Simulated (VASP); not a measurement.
# MgS (P6_3/mmc) in VASP: G0W0 quasiparticle levels with PBEsol

Aim: the G0W0 quasiparticle levels of MgS with PBEsol.

Everything below comes from runs of VASP 6.6.1. Logs are shortened: lines on timing, memory, paths and dates and some standing lists are left out, and cuts for length are marked.

## Step 1: The cell of the first run

It takes space group P6_3/mmc (No. 194, hexagonal). Conventional cell: a = 3.645 Å, b = 3.645 Å, c = 6.147 Å, α = 90.00°, β = 90.00°, γ = 120.00°. Mg (site symmetry -3m) has 6 S at 2.61 Å and 2 Mg at 3.07 Å within 3.4 Å. Within 3.4 Å of S (site symmetry -6m2) lie 6 Mg at 2.61 Å.

## Step 2: G0W0 quasiparticle levels, PBEsol

POSCAR reads:

```
MgS
1.0
    3.6454348056      0.0000000000      0.0000000000
   -1.8227174028      3.1570391495      0.0000000000
    0.0000000000      0.0000000000      6.1473560907
Mg S
2 2
Direct
    0.0000000000      0.0000000000      0.0000000000
    0.0000000000      0.0000000000      0.5000000000
    0.3333333333      0.6666666667      0.2500000000
    0.6666666667      0.3333333333      0.7500000000
```

INCAR.step1 reads:

```
ALGO = Normal
EDIFF = 1E-8
ENCUT = 500
GGA = PS
ISMEAR = 0
LASPH = True
LCHARG = False
LREAL = False
LWAVE = True
NELM = 80
PREC = Accurate
SIGMA = 0.01
```

INCAR.step2 reads:

```
ALGO = Exact
EDIFF = 1E-8
ENCUT = 500
GGA = PS
ISMEAR = 0
ISTART = 1
LASPH = True
LCHARG = False
LOPTICS = True
LREAL = False
LWAVE = True
NBANDS = 193
NELM = 1
PREC = Accurate
SIGMA = 0.01
```

INCAR.step3 reads:

```
ALGO = EVGW0
EDIFF = 1E-8
ENCUT = 500
ENCUTGW = 60
GGA = PS
ISMEAR = 0
ISTART = 1
LASPH = True
LCHARG = False
LREAL = False
LWAVE = False
NBANDS = 193
NBANDSGW = 16
NELMGW = 1
NOMEGA = 48
PREC = Accurate
PRECFOCK = Fast
SIGMA = 0.01
```

KPOINTS reads:

```
k-points
0
Gamma
  6 6 2
```

Potentials or basis: VASP PAW PBE potentials, release 64 (Mg_GW, S_GW).

Command:

```console
$ cat potpaw_PBE.64/Mg_GW/POTCAR potpaw_PBE.64/S_GW/POTCAR > POTCAR
$ cp INCAR.step1 INCAR
$ mpirun -np 1 vasp_std > vasp.out
$ cp INCAR.step2 INCAR
$ mpirun -np 1 vasp_std > vasp.out
$ cp INCAR.step3 INCAR
$ mpirun -np 1 vasp_std > vasp.out
```

OUTCAR:

```text
EDIFF = 1E-8
   ENCUT = 500
   ENCUTGW = 60
   GGA = PS
   ISMEAR = 0
   ISTART = 1
   LASPH = True
   LREAL = False
   NELMGW = 1
   PREC = Accurate
   PRECFOCK = Fast

 ion  position               nearest neighbor table
   1  0.000  0.000  0.000-
   2  0.000  0.000  0.500-
   3  0.333  0.667  0.250-
   4  0.667  0.333  0.750-

  LATTYP: Found a hexagonal cell.
 ALAT       =     3.6454348056
 C/A-ratio  =     1.6863162883

  Lattice vectors:

 A1 = (   3.6454348056,   0.0000000000,   0.0000000000)
 A2 = (  -1.8227174028,   3.1570391495,   0.0000000000)
 A3 = (   0.0000000000,   0.0000000000,   6.1473560907)

Analysis of symmetry for initial positions (statically):
=====================================================================
 Subroutine PRICEL returns:
 Original cell was already a primitive cell.

 Routine SETGRP: Setting up the symmetry group for a
 hexagonal supercell.

 Subroutine GETGRP returns: Found 24 space group operations
 (whereof 12 operations were pure point group operations)
 out of a pool of 24 trial point group operations.

The static configuration has the point symmetry D_3d.
 The point group associated with its full space group is D_6h.

Analysis of symmetry for dynamics (positions and initial velocities):
=====================================================================
 Subroutine PRICEL returns:
 Original cell was already a primitive cell.

 Routine SETGRP: Setting up the symmetry group for a
 hexagonal supercell.

 Subroutine GETGRP returns: Found 24 space group operations
 (whereof 12 operations were pure point group operations)
 out of a pool of 24 trial point group operations.

The dynamic configuration has the point symmetry D_3d.
 The point group associated with its full space group is D_6h.

 Subroutine INISYM returns: Found 24 space group operations
 (whereof 12 operations are pure point group operations),
 and found     1 'primitive' translations

----------------------------------------------------------------------------------------

                                     Primitive cell

  volume of cell :      70.7486

  direct lattice vectors                    reciprocal lattice vectors
     3.645434806  0.000000000  0.000000000     0.274315700  0.158376243  0.000000000
    -1.822717403  3.157039150  0.000000000     0.000000000  0.316752486  0.000000000
     0.000000000  0.000000000  6.147356091     0.000000000  0.000000000  0.162671559

  length of vectors
     3.645434806  3.645434806  6.147356091     0.316752486  0.316752486  0.162671559

  position of ions in fractional coordinates (direct lattice)
     0.000000000  0.000000000  0.000000000
     0.000000000  0.000000000  0.500000000
     0.333333333  0.666666667  0.250000000
     0.666666667  0.333333333  0.750000000

  ion indices of the primitive-cell ions
   primitive index   ion index
                 1           1
                 2           2
                 3           3
                 4           4

----------------------------------------------------------------------------------------

 KPOINTS: k-points

Automatic generation of k-mesh.
 Grid dimensions read from file:
 generate k-points for:    6    6    2

 Generating k-lattice:

  Cartesian coordinates                     Fractional coordinates (reciprocal lattice)
     0.045719283  0.026396041  0.000000000     0.166666667  0.000000000  0.000000000
     0.000000000  0.052792081  0.000000000     0.000000000  0.166666667  0.000000000
     0.000000000  0.000000000  0.081335780     0.000000000  0.000000000  0.500000000

  Length of vectors
     0.052792081  0.052792081  0.081335780

  Shift w.r.t. Gamma in fractional coordinates (k-lattice)
     0.000000000  0.000000000  0.000000000

 Subroutine IBZKPT returns following result:
 ===========================================

 Found     14 irreducible k-points:

 Following reciprocal coordinates:
            Coordinates               Weight
  0.000000  0.000000  0.000000      1.000000
  0.166667  0.000000  0.000000      6.000000
  0.333333  0.000000  0.000000      6.000000
  0.500000  0.000000  0.000000      3.000000
  0.166667  0.166667  0.000000      6.000000
  0.333333  0.166667  0.000000     12.000000
  0.333333  0.333333  0.000000      2.000000
  0.000000  0.000000  0.500000      1.000000
  0.166667  0.000000  0.500000      6.000000
  0.333333  0.000000  0.500000      6.000000
  0.500000  0.000000  0.500000      3.000000
  0.166667  0.166667  0.500000      6.000000
  0.333333  0.166667  0.500000     12.000000
  0.333333  0.333333  0.500000      2.000000
   k-points           NKPTS =     14   k-points in BZ     NKDIM =     72   number of bands    NBANDS=    193
   number of dos      NEDOS =    301   number of ions     NIONS =      4
   total plane-waves  NPLWV =  37632
   dimension x,y,z NGX =    28 NGY =   28 NGZ =   48
   dimension x,y,z NGXF=    56 NGYF=   56 NGZF=   96
   ions per type =               2   2
   NGX,Y,Z   is equivalent  to a cutoff of  12.77, 12.77, 12.98 a.u.
   NGXF,Y,Z  is equivalent  to a cutoff of  25.54, 25.54, 25.96 a.u.
 SYSTEM =  unknown system
   PREC   = accura    normal or accurate (medium, high low for compatibility)
   ISTART =      1    job   : 0-new  1-cont  2-samecut
   ICHARG =      0    charge: 1-file 2-atom 10-const
   ISPIN  =      1    spin polarized calculation?
   LNONCOLLINEAR =      F non collinear calculations
   LSORBIT =      F    spin-orbit coupling
   LASPH  =      T    aspherical Exc in radial PAW
   ENCUT  =  500.0 eV  36.75 Ry    6.06 a.u.   6.65  6.65 11.21*2*pi/ulx,y,z
   NELM   =     60;   NELMIN=  2; NELMDL=  0     # of ELM steps
   EDIFF  = 0.1E-07   stopping-criterion for ELM
   LREAL  =      F    real-space projection
   EDIFFG = 0.1E-06   stopping-criterion for IOM
   NSW    =      0    number of steps for IOM
   IBRION =     -1    ionic relax: 0-MD 1-quasi-New 2-CG
   NFREE  =      0    steps in history (QN), initial steepest desc. (CG)
   ISIF   =      0    stress and relaxation
   ISYM   =      3    0-nonsym 1-usesym 2-fastsym
   POTIM  = 0.5000    time-step for ionic-motion
   TEBEG  =    0.0;   TEEND  =   0.0 temperature during run
   PSTRESS=    0.0 pullay stress
   NELECT =      16.0000    total number of electrons
   NUPDOWN=      -1.0000    fix difference up-down
   EMIN   =  10.00;   EMAX   =-10.00  energy-range for DOS
   EFERMI =   0.00;   METHOD = LEGACY
   ISMEAR =     0;   SIGMA  =   0.01  broadening in eV -4-tet -1-fermi 0-gaus
   EFERMI_NEDOS =   21; number of points for ismear=-14 and -15
   IALGO  =     38    algorithm
   IMIX   =      4    mixing-type and parameters
     AMIX     =   0.40;   BMIX     =  1.00
     AMIX_MAG =   1.60;   BMIX_MAG =  1.00
  volume/ion in A,a.u.               =      17.69       119.36
  Fermi-wavevector in a.u.,A,eV,Ry     =   0.997414  1.884840 13.535556  0.994835
  Thomas-Fermi vector in A             =   2.129569
   LORBIT       =      0    0 simple, 1 ext, 2 COOP (PROOUT), +10 PAW based schemes
   GGA     = PS    functional components
   LHFCALC =     T    Hartree Fock is set to
   PRECFOCK=fast      Normal, Fast or Accurate (Low or Medium for compatibility)
   ENCUT4O =  -1.0   cutoff for four orbital integrals eV
   NKREDX  =     1    reduce k-point grid by
   NKREDY  =     1    reduce k-point grid by
   NKREDZ  =     1    reduce k-point grid by
   AEXX    =    1.0000 exact exchange contribution
   HFSCREEN=    0.0000 screening length (either q_TF or 0.3 A-1)
   HFSCREENC=   0.0000 screening length for correlation (either q_TF or 0.3 A-1)
   ENCUTFOCK=  -1.0 apply spherical cutoff to Coloumb kernel
   IVDW    =     0    specifies the selected vdW correction
   LEPSILON=     F    determine dielectric tensor
   LRPA    =     F    only Hartree local field effects (RPA)
   LRPAFORCE           =     F    calculate RPA forces
   ENCUTGW             =  60.0    cutoff for response function in eV
   ENCUTGWSOFT         =  48.0    soft cutoff for Coulomb kernel in GW response function in eV
   ENCUTLF             =  -1.0    cutoff for local field effects
   NELMGW              =     1    number of iterations in solving QP/BSE equation
   NELMHF              =     1    number of iterations in the inner HF iteration
   NKREDLFX            =     1    NKREDLFY  =   1   NKREDLFZ  =   1
 non-spin polarized calculation
 Gauss-broadening in eV      SIGMA  =   0.01
  energy-cutoff  :      500.00
  volume of cell :       70.75
 maximum number of plane-waves:      1834
 NGX is ok and might be reduce to    28
  NGX = 16; NGY = 16; NGZ = 28
   NGX = 13   NGY = 13   NGZ = 23
 maximum number of plane-waves:        80
 NGX is ok and might be reduce to    10

 QP shifts <psi_nk| G(iteration)W_0 |psi_nk>: iteration 1
 for sc-GW calculations column KS-energies equals QP-energies in previous step
 and V_xc(KS)=  KS-energies - (<T + V_ion + V_H > + <T+V_H+V_ion>^1  + <V_x>^1)

 k-point   1 :       0.0000    0.0000    0.0000
  band No.  KS-energies  QP-energies   sigma(KS)   V_xc(KS)     V^pw_x(r,r')   Z            occupation Imag(sigma)

      1      -9.0399      -9.5206     -13.2547     -12.5534     -20.7954       0.6854       2.0000       1.4355
      2      -7.8186      -8.1967     -13.9007     -13.3540     -21.1875       0.6916       2.0000       1.1765
      3      -1.3367      -2.1891     -11.7827     -10.5955     -15.2114       0.7180       2.0000       0.2009
      4       3.1819       2.5573     -13.7830     -12.9712     -15.9857       0.7694       2.0000       0.0845
      5       3.1819       2.5573     -13.7830     -12.9712     -15.9857       0.7694       2.0000       0.0845
      6       3.4328       2.8420     -13.9450     -13.1793     -16.1066       0.7716       2.0000       0.0819
[... 8 lines left out ...]
     15      12.0928      12.8966      -8.6933      -9.7224      -4.3406       0.7810       0.0000      -0.1111
     16      12.8586      13.7718      -8.7079      -9.8925      -4.2520       0.7710       0.0000      -0.1480

 k-point   2 :       0.1667    0.0000    0.0000
  band No.  KS-energies  QP-energies   sigma(KS)   V_xc(KS)     V^pw_x(r,r')   Z            occupation Imag(sigma)

      1      -8.7960      -9.2576     -13.3375     -12.6679     -20.8263       0.6893       2.0000       1.3889
      2      -7.6780      -8.0422     -13.9672     -13.4422     -21.2248       0.6937       2.0000       1.1487
      3      -1.0109      -1.8581     -11.8592     -10.6854     -15.1556       0.7218       2.0000       0.1821
      4       1.8205       1.1051     -12.9234     -11.9815     -15.3513       0.7595       2.0000       0.0997
      5       2.3775       1.7353     -13.2157     -12.3763     -15.4705       0.7649       2.0000       0.0911
      6       2.8144       2.1474     -13.5396     -12.6706     -15.8097       0.7676       2.0000       0.0878
[... 8 lines left out ...]
     15      12.2072      13.0293      -8.6950      -9.7595      -4.1748       0.7722       0.0000      -0.1296
     16      12.3300      13.1160      -8.6893      -9.7023      -4.1938       0.7760       0.0000      -0.1250
[... 208 lines left out ...]
      5       1.2862       0.5160     -12.7021     -11.6806     -15.2815       0.7540       2.0000       0.1082
      6       1.2862       0.5160     -12.7021     -11.6806     -15.2815       0.7540       2.0000       0.1082
[... 8 lines left out ...]
     15      13.4949      14.3222      -9.5822     -10.6819      -4.7163       0.7523       0.0000      -0.1776
     16      13.4949      14.3222      -9.5822     -10.6819      -4.7163       0.7523       0.0000      -0.1776

 k-point  14 :       0.3333    0.3333    0.5000
  band No.  KS-energies  QP-energies   sigma(KS)   V_xc(KS)     V^pw_x(r,r')   Z            occupation Imag(sigma)

      1      -7.3906      -7.7181     -14.1038     -13.6355     -21.3211       0.6992       2.0000       1.1079
      2      -7.3906      -7.7181     -14.1038     -13.6355     -21.3211       0.6992       2.0000       1.1079
      3      -0.0100      -0.8207     -12.1954     -11.0933     -15.1802       0.7357       2.0000       0.1437
      4      -0.0100      -0.8207     -12.1954     -11.0933     -15.1802       0.7357       2.0000       0.1437
      5       0.0043      -0.8521     -12.2512     -11.0864     -15.2445       0.7352       2.0000       0.1429
      6       0.0043      -0.8521     -12.2512     -11.0864     -15.2445       0.7352       2.0000       0.1429
[... 8 lines left out ...]
     15      12.9539      13.7311      -9.4824     -10.5006      -4.8756       0.7633       0.0000      -0.1460
     16      12.9539      13.7311      -9.4824     -10.5006      -4.8756       0.7633       0.0000      -0.1460
```

Run time: 22 min. Hardware: 1 thread of Intel Xeon 8259CL, shared host; peak memory 1.2 GiB.

Results:

- Quasiparticle gap: 4.64 eV
- Least direct quasiparticle gap: 4.76 eV
- Band gap of the starting levels on the mesh: 3.32 eV
- Least direct gap of the starting levels on the mesh: 3.42 eV

Caveat: the k points lie up to 0.51 Å⁻¹ apart; bands, screening cutoff and mesh are small and nothing is extrapolated, so the quasiparticle values aren't converged.
